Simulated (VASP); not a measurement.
Wanted: the native input for a VASP 6.6.1 run.

```
Task                   : electric field gradients
Functional             : PBE
Potentials or basis    : VASP PAW PBE potentials, release 64 (Ca_sv)
Cutoff                 : 520 eV
k mesh                 : 13 × 13 × 13
Occupations            : fermi-dirac, width 0.08 eV
Spin                   : no spin polarisation
Dipole correction      : no
Further INCAR settings : ALGO = Normal; EDIFF = 1e-08; NBANDS = 11
```

The structure of Ca lies in POSCAR:

```
Ca
1.0
   -2.1904079708      2.1904079708      2.1904079708
    2.1904079708     -2.1904079708      2.1904079708
    2.1904079708      2.1904079708     -2.1904079708
Ca
1
Direct
    0.0000000000      0.0000000000      0.0000000000
```

This isn't the form of Ca at room conditions, which is fcc.

These files were run (other wordings do the same):

INCAR

```
ALGO = Normal
EDIFF = 1E-8
ENCUT = 520
GGA = PE
ISIF = 2
ISMEAR = -1
LASPH = True
LCHARG = False
LEFG = True
LREAL = False
LWAVE = False
NBANDS = 11
NELM = 60
PREC = Accurate
SIGMA = 0.08
```

KPOINTS

```
k-points
0
Gamma
  13 13 13
```

Potentials or basis: VASP PAW PBE potentials, release 64 (Ca_sv).

Command:

```bash
$ cat potpaw_PBE.64/Ca_sv/POTCAR > POTCAR
$ mpirun -np 1 vasp_std > vasp.out
```

It gave:

The pressure is 0.1 GPa. The band gap on the k mesh is zero (bands 5 and 6 overlap by 0.22 eV). The largest electric field gradient by atom is under 0.05 V/Å² on every atom.

Run time: 55 s on 1 thread of Intel Xeon 8259CL, with other jobs on the host, peak memory 0.18 GiB.
